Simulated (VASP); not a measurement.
# BiN in VASP: settings compared, part 3 of 3

VASP 6.6.1.

**6. Single point, PBE (atom 2 (N) moved 0.08 Å along x)**

INCAR reads:

```
ALGO = Normal
EDIFF = 1E-6
ENCUT = 520
GGA = PE
ISIF = 2
ISMEAR = 0
LASPH = T
LCHARG = T
LELF = T
LREAL = F
LVHAR = T
LWAVE = F
NBANDS = 17
NELM = 100
PREC = Accurate
SIGMA = 0.05
```

KPOINTS reads:

```
k-points
0
Gamma
  12 12 10
```

POSCAR reads:

```
BiN
1.0
    3.4893699739      0.0000000000      0.0000000000
   -1.7446849870      3.0218830406      0.0000000000
    0.0000000000      0.0000000000      3.2651770091
Bi N
1 1
Direct
    0.0000000000      0.0000000000      0.0000000000
    0.6895934416      0.3333333333      0.5000000000
```

Potentials or basis: VASP PAW PBE potentials, release 64 (Bi_d, N).

On the command line:

```sh
cat potpaw_PBE.64/Bi_d/POTCAR potpaw_PBE.64/N/POTCAR > POTCAR
mpirun -np 1 vasp_std > vasp.out
```

OUTCAR:

```text
EDIFF = 1E-6
   ENCUT = 520
   GGA = PE
   ISIF = 2
   ISMEAR = 0
   LASPH = T
   LREAL = F
   NELM = 100
   PREC = Accurate

 ion  position               nearest neighbor table
   1  0.000  0.000  0.000-   2 2.54   2 2.54   2 2.59   2 2.59   2 2.65   2 2.65
   2  0.690  0.333  0.500-   1 2.54   1 2.54   1 2.59   1 2.59   1 2.65   1 2.65

  LATTYP: Found a hexagonal cell.
 ALAT       =     3.4893699739
 C/A-ratio  =     0.9357497295

  Lattice vectors:

 A1 = (   3.4893699739,   0.0000000000,   0.0000000000)
 A2 = (  -1.7446849870,   3.0218830406,   0.0000000000)
 A3 = (   0.0000000000,   0.0000000000,   3.2651770091)

Analysis of symmetry for initial positions (statically):
=====================================================================
 Subroutine PRICEL returns:
 Original cell was already a primitive cell.

 Routine SETGRP: Setting up the symmetry group for a
 hexagonal supercell.

 Subroutine GETGRP returns: Found  2 space group operations
 (whereof  2 operations were pure point group operations)
 out of a pool of 24 trial point group operations.

The static configuration has the point symmetry C_1h.

Analysis of symmetry for dynamics (positions and initial velocities):
=====================================================================
 Subroutine PRICEL returns:
 Original cell was already a primitive cell.

 Routine SETGRP: Setting up the symmetry group for a
 hexagonal supercell.

 Subroutine GETGRP returns: Found  2 space group operations
 (whereof  2 operations were pure point group operations)
 out of a pool of 24 trial point group operations.

The dynamic configuration has the point symmetry C_1h.

 Subroutine INISYM returns: Found  2 space group operations
 (whereof  2 operations are pure point group operations),
 and found     1 'primitive' translations

----------------------------------------------------------------------------------------

                                     Primitive cell

  volume of cell :      34.4296

  direct lattice vectors                    reciprocal lattice vectors
     3.489369974  0.000000000  0.000000000     0.286584686  0.165459746  0.000000000
    -1.744684987  3.021883041  0.000000000     0.000000000  0.330919492  0.000000000
     0.000000000  0.000000000  3.265177009     0.000000000  0.000000000  0.306262110

  length of vectors
     3.489369974  3.489369974  3.265177009     0.330919492  0.330919492  0.306262110

  position of ions in fractional coordinates (direct lattice)
     0.000000000  0.000000000  0.000000000
     0.689593442  0.333333333  0.500000000

  ion indices of the primitive-cell ions
   primitive index   ion index
                 1           1
                 2           2

----------------------------------------------------------------------------------------

 KPOINTS: k-points

Automatic generation of k-mesh.
 Grid dimensions read from file:
 generate k-points for:   12   12   10

 Generating k-lattice:

  Cartesian coordinates                     Fractional coordinates (reciprocal lattice)
     0.023882057  0.013788312  0.000000000     0.083333333  0.000000000  0.000000000
     0.000000000  0.027576624  0.000000000     0.000000000  0.083333333  0.000000000
     0.000000000  0.000000000  0.030626211     0.000000000  0.000000000  0.100000000

  Length of vectors
     0.027576624  0.027576624  0.030626211

  Shift w.r.t. Gamma in fractional coordinates (k-lattice)
     0.000000000  0.000000000  0.000000000

 Subroutine IBZKPT returns following result:
 ===========================================

 Found    444 irreducible k-points:

 Following reciprocal coordinates:
            Coordinates               Weight
  0.000000  0.000000  0.000000      1.000000
  0.083333  0.000000  0.000000      2.000000
  0.000000  0.083333  0.000000      2.000000
 -0.083333  0.083333  0.000000      2.000000
  0.166667  0.000000  0.000000      2.000000
  0.000000  0.166667  0.000000      2.000000
[... 16 lines left out ...]
  0.166667  0.083333  0.000000      2.000000
 -0.083333  0.250000  0.000000      2.000000
 [... further k-points ...]
   k-points           NKPTS =    444   k-points in BZ     NKDIM =    444   number of bands    NBANDS=     17
   number of dos      NEDOS =    301   number of ions     NIONS =      2
   total plane-waves  NPLWV =  18816
   dimension x,y,z NGX =    28 NGY =   28 NGZ =   24
   dimension x,y,z NGXF=    56 NGYF=   56 NGZF=   48
   ions per type =               1   1
   NGX,Y,Z   is equivalent  to a cutoff of  13.34, 13.34, 12.22 a.u.
   NGXF,Y,Z  is equivalent  to a cutoff of  26.68, 26.68, 24.44 a.u.
 SYSTEM =  unknown system
   PREC   = accura    normal or accurate (medium, high low for compatibility)
   ISTART =      0    job   : 0-new  1-cont  2-samecut
   ICHARG =      2    charge: 1-file 2-atom 10-const
   ISPIN  =      1    spin polarized calculation?
   LNONCOLLINEAR =      F non collinear calculations
   LSORBIT =      F    spin-orbit coupling
   LASPH  =      T    aspherical Exc in radial PAW
   ENCUT  =  520.0 eV  38.22 Ry    6.18 a.u.   6.49  6.49  6.07*2*pi/ulx,y,z
   NELM   =    100;   NELMIN=  2; NELMDL= -5     # of ELM steps
   EDIFF  = 0.1E-05   stopping-criterion for ELM
   LREAL  =      F    real-space projection
   EDIFFG = 0.1E-04   stopping-criterion for IOM
   NSW    =      0    number of steps for IOM
   IBRION =     -1    ionic relax: 0-MD 1-quasi-New 2-CG
   NFREE  =      0    steps in history (QN), initial steepest desc. (CG)
   ISIF   =      2    stress and relaxation
   ISYM   =      2    0-nonsym 1-usesym 2-fastsym
   POTIM  = 0.5000    time-step for ionic-motion
   TEBEG  =    0.0;   TEEND  =   0.0 temperature during run
   PSTRESS=    0.0 pullay stress
   NELECT =      20.0000    total number of electrons
   NUPDOWN=      -1.0000    fix difference up-down
   EMIN   =  10.00;   EMAX   =-10.00  energy-range for DOS
   EFERMI =   0.00;   METHOD = LEGACY
   ISMEAR =     0;   SIGMA  =   0.05  broadening in eV -4-tet -1-fermi 0-gaus
   EFERMI_NEDOS =   21; number of points for ismear=-14 and -15
   IALGO  =     38    algorithm
   IMIX   =      4    mixing-type and parameters
     AMIX     =   0.40;   BMIX     =  1.00
     AMIX_MAG =   1.60;   BMIX_MAG =  1.00
  volume/ion in A,a.u.               =      17.21       116.17
  Fermi-wavevector in a.u.,A,eV,Ry     =   1.365970  2.581308 25.386742  1.865873
  Thomas-Fermi vector in A             =   2.492151
   LORBIT       =      0    0 simple, 1 ext, 2 COOP (PROOUT), +10 PAW based schemes
   GGA     = PE    functional components
   LHFCALC =     F    Hartree Fock is set to
   AEXX    =    0.0000 exact exchange contribution
   IVDW    =     0    specifies the selected vdW correction
   LEPSILON=     F    determine dielectric tensor
   LRPA    =     F    only Hartree local field effects (RPA)
 non-spin polarized calculation
 Gauss-broadening in eV      SIGMA  =   0.05
  energy-cutoff  :      520.00
  volume of cell :       34.43
 maximum number of plane-waves:       960
 NGX is ok and might be reduce to    28
   NGX = 13   NGY = 13   NGZ = 13

 number of electron      20.0000000 magnetization

 Free energy of the ion-electron system (eV)
  ---------------------------------------------------
  ext. energy  EPLUGINS =         0.00000000
  ---------------------------------------------------
  free energy    TOTEN  =       -10.25189032 eV

  energy without entropy =      -10.25120710  energy(sigma->0) =      -10.25154871

 E-fermi :   8.3591     XC(G=0): -11.1546

 val. band max:        8.3414922931   @ k =   0.2500   0.2500   0.4000
 cond. band min:       8.3732289797   @ k =  -0.3333   0.5000   0.5000
 fundamental gap:      0.0317366867
 Fermi energy:         8.3591314014

 k-point     1 :       0.0000    0.0000    0.0000
  band No.  band energies     occupation
      1     -14.8377      2.00000
      2     -14.6982      2.00000
      3     -14.6961      2.00000
      4     -14.5267      2.00000
      5     -14.5043      2.00000
      6      -7.7326      2.00000
[... 9 lines left out ...]
     16      21.8985      0.00000
     17      22.5049      0.00000

 k-point     2 :       0.0833    0.0000    0.0000
  band No.  band energies     occupation
      1     -14.8322      2.00000
      2     -14.6988      2.00000
      3     -14.6882      2.00000
      4     -14.5310      2.00000
      5     -14.5055      2.00000
      6      -7.6386      2.00000
[... 9 lines left out ...]
     16      21.8515      0.00000
     17      22.1525      0.00000
[... 421 lines left out ...]
 k-point    24 :      -0.0833    0.2500    0.0000
  band No.  band energies     occupation
      1     -14.8116      2.00000
      2     -14.7083      2.00000
      3     -14.6335      2.00000
      4     -14.5425      2.00000
      5     -14.5230      2.00000
      6      -7.0681      2.00000
[... 9 lines left out ...]
     16      21.7728      0.00000
     17      22.8223      0.00000

 [... further k-points ...]
[... 5 lines left out ...]
  --------------------------------------------------------------------------------------
  -------------------------------------------------------------------------------------
  Total        0.0155146      0.0203943      0.0370176      0.1826519      0.0000000      0.0000000
  in kB        0.7219716      0.9490478      1.7226125      8.4996951      0.0000000      0.0000000
  external PRESSURE =       1.1312106 kB  Pullay stress =       0.0000000 kB

 VOLUME and BASIS-vectors are now :
 -----------------------------------------------------------------------------
  energy-cutoff  :      520.00
  volume of cell :       34.43
      direct lattice vectors                 reciprocal lattice vectors
     3.489369974  0.000000000  0.000000000     0.286584686  0.165459746  0.000000000
    -1.744684987  3.021883041  0.000000000     0.000000000  0.330919492  0.000000000
     0.000000000  0.000000000  3.265177009     0.000000000  0.000000000  0.306262110

 POSITION                                       TOTAL-FORCE (eV/Angst)
 -----------------------------------------------------------------------------------
      0.00000      0.00000      0.00000         0.148152      0.012915      0.000000
      1.82468      1.00729      1.63259        -0.148152     -0.012915      0.000000
 -----------------------------------------------------------------------------------
    total drift:                               -0.000149     -0.000027     -0.000000

  FREE ENERGIE OF THE ION-ELECTRON SYSTEM (eV)
  ---------------------------------------------------
  free  energy   TOTEN  =       -10.2518903234 eV

  energy  without entropy=      -10.2512071044  energy(sigma->0) =      -10.25154871
```

It took 86 s on 1 thread of Intel Xeon 6975P-C (Granite Rapids), shared host; peak memory 0.33 GiB.

Results:

```yaml
Free_energy: -10.2519 eV
Pressure: 0.1 GPa
Largest_force: 0.149 eV/Å
Band_gap_on_the_k_mesh: zero (band 10 reaches 9.20 eV, above the bottom of band 11 at 6.68 eV)
```

Forces in eV/Å, atoms in the order of the input:
```
Bi   0.148  0.013  0.000
N   -0.148 -0.013  0.000
```

Caveat: the cell differs from its parent crystal (atom 2 (N) moved 0.08 Å along x); spin-orbit coupling is left out, which moves the levels of the heavy elements.

**7. Summary**

| level | cell | gap on the mesh (eV) | pressure (GPa) |
| --- | --- | --- | --- |
| PBEsol | a = 3.489, b = 3.489, c = 3.265 Å, angles 90.0, 90.0, 120.0°, 2 atoms | none | -4.6 |
| PBE | a = 3.516, b = 3.516, c = 3.280 Å, angles 90.0, 90.0, 120.0°, 2 atoms | none | -2.1 |
| PBE | a = 3.542, b = 3.542, c = 3.295 Å, angles 90.0, 90.0, 120.0°, 2 atoms | none | -4.0 |
| PBE | a = 3.581, b = 3.581, c = 3.317 Å, angles 90.0, 90.0, 120.0°, 2 atoms | none | -6.4 |
| PBE | a = 3.489, b = 3.489, c = 3.265 Å, angles 90.0, 90.0, 120.0°, 2 atoms | none | 0.1 |

Alike in all rows: task single point; potentials or basis VASP PAW PBE potentials, release 64 (Bi_d, N); no spin polarisation; k mesh 12 × 12 × 10; cutoff (eV) 520; smearing gaussian 0.05 eV.

Caveats: spin-orbit coupling is left out, which moves the levels of the heavy elements; the PAW data sets were made with another functional, which shifts forces and pressure a little (some runs).

Total energies depend on the potentials used, so only differences within one code and one set of settings carry meaning.
